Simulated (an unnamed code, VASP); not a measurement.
**Co in VASP and in the unnamed code**

File POSCAR:

```
Co
1.0
    2.4165775847      0.0000000000      0.0000000000
    0.0000000000      2.4165775847      0.0000000000
    0.0000000000      0.0000000000      2.4165775847
Co
1
Direct
    0.0000000000      0.0000000000      0.0000000000
```

The input INCAR.step1:

```
ALGO     = Normal         # electronic algorithm
EDIFF    = 1E-4           # SCF threshold, eV
ENCUT    = 520            # plane-wave cutoff, eV
GGA      = PE             # functional
ISMEAR   = -1             # smearing method
ISPIN    = 2              # spin polarisation
LASPH    = True           # aspherical terms in the spheres
LCHARG   = False          # write CHGCAR
LMAXMIX  = 4              # l up to which the mixer works
LREAL    = False          # projectors in reciprocal space
LWAVE    = True           # write WAVECAR
MAGMOM   = 2.085          # initial moments
NBANDS   = 14             # bands
NELM     = 150            # most SCF steps
PREC     = Accurate       # precision mode
SIGMA    = 0.05           # smearing width, eV
```

The input INCAR.step2:

```
ALGO     = Normal         # electronic algorithm
EDIFF    = 1E-6           # SCF threshold, eV
ENCUT    = 520            # plane-wave cutoff, eV
ISIF     = 2              # what is computed and relaxed
ISMEAR   = -1             # smearing method
ISPIN    = 2              # spin polarisation
ISTART   = 1            
LASPH    = True           # aspherical terms in the spheres
LCHARG   = False          # write CHGCAR
LMAXMIX  = 4              # l up to which the mixer works
LMIXTAU  = True         
LORBIT   = 11             # projections on sites
LREAL    = False          # projectors in reciprocal space
LWAVE    = False          # write WAVECAR
MAGMOM   = 2.085          # initial moments
METAGGA  = R2SCAN         # meta-GGA
NBANDS   = 14             # bands
NELM     = 150            # most SCF steps
PREC     = Accurate       # precision mode
SIGMA    = 0.05           # smearing width, eV
```

KPOINTS

```
k-points
0
Gamma
  15 15 15
```

Input for the unnamed code:

```yaml
crystal:
  lattice:
    - [2.4165775847, 0.0, 0.0]
    - [0.0, 2.4165775847, 0.0]
    - [0.0, 0.0, 2.4165775847]
  atoms:
    - { symbol: Co, position: [0.0, 0.0, 0.0], spin: 2.085 }
hamiltonian:
  xc: r2scan
  pseudopotentials:
    kind: paw
    paw:
      Co: "pseudopotentials/Co.paw"
basis:
  ecutwfc: 500
  fft_grid_basis: typed
kpoints:
  mp_grid: { grid: [15, 15, 15], shift: [0, 0, 0] }
magnetization:
  spin_polarized: true
scf:
  occupations: { method: fermi_dirac, width: 0.05 }
  lower_state_search: "off"
output:
  stress: true
```

Alike in both runs: task single point; functional r2SCAN; k mesh 15 × 15 × 15; occupations fermi-dirac, width 0.05 eV; collinear spin.

```csv
,VASP,unnamed code
version,VASP 6.6.1,unnamed code
potentials or method,"VASP PAW PBE potentials, release 64 (Co)","plane waves (500 eV) with PAW, scalar-relativistic"
plane-wave cutoff (eV),520,500
valence electrons in the cell,9,17
```

The unnamed code gave:

| Quantity | Value |
| --- | --- |
| pressure (GPa) | -13.4 |
| net moment per atom (μB) | 2.08 |
| size of the moment on the site where the two differ most (μB) | 2.15 |

Estimate VASP's values.

pressure (GPa): -13.5; net moment per atom (μB): 2.06; size of the moment on the site where the two differ most (μB): 2.11.

VASP's potentials were made for PBE, not for r2SCAN. Site moments also hang on the region over which each program counts them. VASP's potentials hold 9 valence electrons a cell and the unnamed code's 17, so a difference there can come from the potentials and not from the codes. The unnamed code's warnings: stability check not made.

Cost of the runs:

- unnamed code: 18 s of wall time on 1 thread of an Intel Xeon Platinum 8259CL (Skylake/Cascade Lake), started by `dft run input.yaml --threads 1 --pin off --max-ram 3584MiB --backend cpu --events-out ev --progress --plain --runs-dir out`.

Each time is that of a single run on a host shared with other jobs, which can slow it. A run may also have computed things that aren't shown. The unnamed code was a development build. These times show the scale of the cost.
